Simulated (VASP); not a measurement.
Wanted: the native input for a VASP 6.6.1 run.

- Task: single point
- Functional: PBE
- Potentials or basis: VASP PAW PBE potentials, release 64 (Nb_sv, Si, N)
- Cutoff: 520 eV
- k mesh: 6 × 6 × 6
- Occupations: gaussian, width 0.1 eV
- Spin: no spin polarisation
- Dipole correction: no
- Further INCAR settings: ALGO = Normal; EDIFF = 1e-06; NBANDS = 28

The structure of Nb2SiN2 lies in POSCAR:

```
Nb2SiN2
1.0
    2.1502107800      1.2414247700      4.5081924800
   -2.1502107800      1.2414247700      4.5081924800
    0.0000000000     -2.4828495500      4.5081924800
Nb Si N
2 1 2
Direct
    0.1020695000      0.1020695000      0.1020695000
    0.8979305000      0.8979305000      0.8979305000
    0.5000000000      0.5000000000      0.5000000000
    0.6765597200      0.6765597200      0.6765597200
    0.3234402800      0.3234402800      0.3234402800
```

The cell was generated, and may not be a known phase.

The input as run:

INCAR

```
SYSTEM = Nb2SiN2
PREC = Accurate ; ENCUT = 520
EDIFF = 1E-6 ; ISMEAR = 0
SIGMA = 0.1 ; LREAL = .False.
LASPH = .True. ; NELM = 80
ALGO = Normal ; ISIF = 2
LWAVE = .False. ; LCHARG = .True.
GGA = PE ; LELF = .True.
LVHAR = .True. ; NBANDS = 28
```

KPOINTS

```
Automatic mesh
0
Gamma
  6 6 6
  0 0 0
```

Potentials or basis: VASP PAW PBE potentials, release 64 (Nb_sv, Si, N).

The run is started by

```console
$ cat potpaw_PBE.64/Nb_sv/POTCAR potpaw_PBE.64/Si/POTCAR potpaw_PBE.64/N/POTCAR > POTCAR
$ mpirun -np 1 vasp_std > vasp.out
```

Results of the run:

| Quantity | Value |
| --- | --- |
| Pressure | -18.1 GPa |
| Largest force | 1.284 eV/Å |
| Band gap on the k mesh | zero (bands 20 and 21 overlap by 0.69 eV) |

Caveat: the stress differs along the axes, from -26 to -14 GPa; forces of over 1 eV/Å act on the atoms, so gaps and moduli don't describe the material at rest.

It took 54 s on 1 thread of Intel(R) Xeon(R) 6975P-C (Granite Rapids) (shared host), peak memory 0.27 GiB.
